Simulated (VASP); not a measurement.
# BN (Fm-3m) in VASP: a series of runs, part 2 of 2

VASP 6.6.1.

## 5. Single point, PBE

Input file INCAR:

```
ALGO     = Normal         # electronic algorithm
EDIFF    = 1E-6           # SCF threshold, eV
ENCUT    = 600            # plane-wave cutoff, eV
GGA      = PE             # functional
GGA_COMPAT= False        
ISIF     = 2              # what is computed and relaxed
ISMEAR   = 0              # smearing method
LASPH    = True           # aspherical terms in the spheres
LCHARG   = False          # write CHGCAR
LREAL    = False          # projectors in reciprocal space
LWAVE    = False          # write WAVECAR
NBANDS   = 11             # bands
NELM     = 120            # most SCF steps
PREC     = Accurate       # precision mode
SIGMA    = 0.01           # smearing width, eV
```

Input file KPOINTS:

```
k-points
0
Gamma
  24 24 24
```

Input file POSCAR:

```
BN
1.0
    0.0000000000      1.7458259400      1.7458259400
    1.7458259400      0.0000000000      1.7458259400
    1.7458259400      1.7458259400      0.0000000000
B N
1 1
Direct
    0.0000000000      0.0000000000      0.0000000000
    0.5000000000      0.5000000000      0.5000000000
```

Potentials or basis: VASP PAW PBE potentials, release 64 (B, N).

The run is started by

```sh
> cat potpaw_PBE.64/B/POTCAR potpaw_PBE.64/N/POTCAR > POTCAR
> mpirun -np 1 vasp_std > vasp.out
```

OUTCAR:

```text
EDIFF = 1E-6
   ENCUT = 600
   GGA = PE
   ISIF = 2
   ISMEAR = 0
   LASPH = True
   LREAL = False
   NELM = 120
   PREC = Accurate

 ion  position               nearest neighbor table
   1  0.000  0.000  0.000-   2 1.75   2 1.75   2 1.75   2 1.75   2 1.75   2 1.75
   2  0.500  0.500  0.500-   1 1.75   1 1.75   1 1.75   1 1.75   1 1.75   1 1.75

  LATTYP: Found a face centered cubic cell.
 ALAT       =     3.4916518800

  Lattice vectors:

 A1 = (   0.0000000000,   1.7458259400,   1.7458259400)
 A2 = (   1.7458259400,   0.0000000000,   1.7458259400)
 A3 = (   1.7458259400,   1.7458259400,   0.0000000000)

Analysis of symmetry for initial positions (statically):
=====================================================================
 Subroutine PRICEL returns:
 Original cell was already a primitive cell.

 Routine SETGRP: Setting up the symmetry group for a
 face centered cubic supercell.

 Subroutine GETGRP returns: Found 48 space group operations
 (whereof 48 operations were pure point group operations)
 out of a pool of 48 trial point group operations.

The static configuration has the point symmetry O_h .

Analysis of symmetry for dynamics (positions and initial velocities):
[... 171 lines left out ...]
      4       9.5242      2.00000
      5      19.6284      0.00000
      6      22.4954      0.00000
      7      22.4954      0.00000
      8      22.4954      0.00000
      9      28.9929      0.00000
     10      28.9929      0.00000
     11      28.9929      0.00000
[... 309 lines left out ...]
 k-point    24 :       0.4583    0.0417    0.0000
  band No.  band energies     occupation
      1      -7.2658      2.00000
      2      -1.6063      2.00000
      3       9.4132      2.00000
      4       9.6058      2.00000
      5      15.5726      0.00000
      6      16.1998      0.00000
      7      17.9471      0.00000
      8      24.1599      0.00000
      9      32.4458      0.00000
     10      38.6264      0.00000
     11      40.4722      0.00000

 [... further k-points ...]

------------------------ aborting loop because EDIFF is reached ----------------------------------------

  FORCE on cell =-STRESS in cart. coord.  units (eV):
  Direction    XX          YY          ZZ          XY          YZ          ZX
  --------------------------------------------------------------------------------------
  -------------------------------------------------------------------------------------
  Total        0.2422236      0.2422236      0.2422236      0.0000000     -0.0000000     -0.0000000
  in kB       36.4665063     36.4665063     36.4665063      0.0000000     -0.0000000     -0.0000000
  external PRESSURE =      36.4665063 kB  Pullay stress =       0.0000000 kB

 VOLUME and BASIS-vectors are now :
 -----------------------------------------------------------------------------
  energy-cutoff  :      600.00
  volume of cell :       10.64
      direct lattice vectors                 reciprocal lattice vectors
     0.000000000  1.745825940  1.745825940    -0.286397394  0.286397394  0.286397394
     1.745825940  0.000000000  1.745825940     0.286397394 -0.286397394  0.286397394
     1.745825940  1.745825940  0.000000000     0.286397394  0.286397394 -0.286397394

 POSITION                                       TOTAL-FORCE (eV/Angst)
 -----------------------------------------------------------------------------------
      0.00000      0.00000      0.00000        -0.000000     -0.000000     -0.000000
      1.74583      1.74583      1.74583         0.000000      0.000000      0.000000
 -----------------------------------------------------------------------------------
    total drift:                                0.000000      0.000000      0.000000

  FREE ENERGIE OF THE ION-ELECTRON SYSTEM (eV)
  ---------------------------------------------------
  free  energy   TOTEN  =       -13.9476236806 eV

  energy  without entropy=      -13.9476236806  energy(sigma->0) =      -13.94762368
```

OSZICAR:

```text
N       E                     dE             d eps       ncg     rms          rms(c)
DAV:   1     0.160627834462E+02    0.16063E+02   -0.54554E+03  9249   0.824E+02
DAV:   2    -0.141572902279E+02   -0.30220E+02   -0.28496E+02 10737   0.182E+02
DAV:   3    -0.147715771270E+02   -0.61429E+00   -0.61266E+00 10969   0.213E+01
DAV:   4    -0.147722842839E+02   -0.70716E-03   -0.70713E-03 10040   0.789E-01
DAV:   5    -0.147722846824E+02   -0.39848E-06   -0.39848E-06 10772   0.200E-02    0.628E+00
DAV:   6    -0.139366367855E+02    0.83565E+00   -0.42124E+00 10332   0.112E+01    0.235E+00
DAV:   7    -0.139434328028E+02   -0.67960E-02   -0.78552E-02 10106   0.241E+00    0.156E+00
DAV:   8    -0.139478488819E+02   -0.44161E-02   -0.71756E-03  9581   0.649E-01    0.299E-01
DAV:   9    -0.139476160186E+02    0.23286E-03   -0.10553E-03 10150   0.180E-01    0.816E-02
DAV:  10    -0.139476233170E+02   -0.72984E-05   -0.37180E-05 10169   0.483E-02    0.430E-03
DAV:  11    -0.139476236806E+02   -0.36366E-06   -0.58189E-07  7101   0.602E-03
   1 F= -.13947624E+02 E0= -.13947624E+02  d E =-.369912E-44
```

stdout:

```text
POSCAR found type information on POSCAR B N
 POSCAR found :  2 types and       2 ions
 scaLAPACK will be used
 LDA part: xc-table for (Slater+PW92), standard interpolation
 POSCAR, INCAR and KPOINTS ok, starting setup
 FFT: planning ... GRIDC
 FFT: planning ... GRID_SOFT
 FFT: planning ... GRID
 WAVECAR not read
 entering main loop
```

It took 23 s on 1 thread of Intel Xeon Platinum 8559C (Emerald Rapids), shared host; peak memory 0.17 GiB.

Results:

| Quantity | Value |
| --- | --- |
| Free energy | -13.9476 eV |
| Pressure | 3.6 GPa |
| Band gap on the k mesh | 1.20 eV, indirect (least direct gap 5.85 eV) |

A k mesh can miss the band edges.

## 6. Overview

```csv
k mesh,gap on the mesh (eV),pressure (GPa)
12 × 12 × 12,1.20,3.6
16 × 16 × 16,1.25,3.6
20 × 20 × 20,1.22,3.6
24 × 24 × 24,1.20,3.6
```

Alike in all rows: task single point; level PBE; potentials or basis VASP PAW PBE potentials, release 64 (B, N); no spin polarisation; cell as given; cutoff (eV) 600; smearing gaussian 0.01 eV.

On the cell as given the gap runs from 1.20 eV (PBE) to 1.25 eV (PBE); the meshes differ, which moves gaps too.

Total energies depend on the potentials used, so only differences within one code and one set of settings carry meaning.
